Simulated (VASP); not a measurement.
Crystal: Fe.

```xyz
1
Lattice="-1.4332 1.4332 1.4332 1.4332 -1.4332 1.4332 1.4332 1.4332 -1.4332" Properties=species:S:1:pos:R:3 pbc="T T T"
Fe    0.0000    0.0000    0.0000
```

- Program: VASP 6.6.1
- Task: relaxation of cell and atoms
- Functional: PBEsol
- Potentials or basis: VASP PAW PBE potentials, release 64 (Fe)
- Cutoff: 600 eV
- k mesh: 15 × 15 × 15
- Occupations: fermi-dirac, width 0.1 eV
- Spin: no spin polarisation

At the start: pressure -31.5 GPa; volume 11.78 Å³/atom.

How do energy, volume and symmetry change on relaxing?

Over 7 steps the energy falls by 190.0 meV/atom and the volume is 10.11 Å³/atom (-14.2 %); space group Im-3m (No. 229, to 0.1 Å) before and after.

Step by step:
```csv
step,energy change (eV),largest force (eV/Å),pressure (GPa),volume (Å³)
1,0.0000,0.0000,-31.51,11.78
2,0.2680,0.0000,95.61,8.25
3,-0.1894,0.0000,-2.31,10.19
4,-0.1899,0.0000,-0.61,10.13
5,-0.1900,0.0000,0.31,10.10
6,-0.1900,0.0000,-0.43,10.12
7,-0.1900,0.0000,0.00,10.11
```

Final structure:
```cif
data_structure
_symmetry_space_group_name_H-M 'P 1'
_symmetry_Int_Tables_number 1
_cell_length_a 2.3591
_cell_length_b 2.3591
_cell_length_c 2.3591
_cell_angle_alpha 109.471
_cell_angle_beta 109.471
_cell_angle_gamma 109.471
_cell_volume 10.11
loop_
_atom_site_label
_atom_site_type_symbol
_atom_site_fract_x
_atom_site_fract_y
_atom_site_fract_z
_atom_site_occupancy
Fe1 Fe 0.00000 0.00000 0.00000 1
```

Caveat: the PAW data sets were made with another functional, which shifts forces and pressure a little; the run has no spin polarisation.

Time and hardware: the PBEsol cell relaxation behind this took 39 s of wall time on one MPI rank of Intel Xeon 8481C. The command was `mpirun -np 1 vasp_std > vasp.out`. The host was shared with other jobs.
